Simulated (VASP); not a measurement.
NiAgF3, 5 atoms in the cell. The structure is cubic, space group Pm-3m (No. 221). The conventional cell has a = 4.004 Å, b = 4.004 Å, c = 4.004 Å, α = 90.00°, β = 90.00°, γ = 90.00°. Within 2.7 Å of Ni (site symmetry m-3m) lie 6 F at 2.00 Å. Ag (site symmetry m-3m) has 12 F at 2.83 Å and 8 Ni at 3.47 Å within 3.7 Å. Within 2.7 Å of F (site symmetry 4/mmm) lie 2 Ni at 2.00 Å. 

- Program: VASP 6.6.1
- Task: single point
- Functional: r2SCAN
- Potentials or basis: VASP PAW PBE potentials, release 64 (Ni_sv_GW, Ag_sv_GW, F)
- Cutoff: 770 eV
- k mesh: 4 × 4 × 4
- Occupations: gaussian, width 0.1 eV
- Spin: collinear spin, ferromagnetic start
- Starting moments: [2.0, 0.0, 0.0, 0.0, 0.0] μB
- Dipole correction: no
- Further INCAR settings: ALGO = Normal; EDIFF = 1e-06; NBANDS = 41

Potentials or basis: VASP PAW PBE potentials, release 64 (Ni_sv_GW, Ag_sv_GW, F).

Launch:

```sh
$ cat potpaw_PBE.64/Ni_sv_GW/POTCAR potpaw_PBE.64/Ag_sv_GW/POTCAR potpaw_PBE.64/F/POTCAR > POTCAR
$ cp INCAR.step1 INCAR
$ mpirun -np 1 vasp_std > vasp.out
$ cp INCAR.step2 INCAR
$ mpirun -np 1 vasp_std > vasp.out
```

Hardware: 1 thread of Intel(R) Xeon(R) Platinum 8488C (Sapphire Rapids) (shared host).

Task: How long does it take, and how much memory?

Result: It took 3.1 min on 1 thread of Intel(R) Xeon(R) Platinum 8488C (Sapphire Rapids) (shared host), peak memory 0.32 GiB. Counts: k points 10.
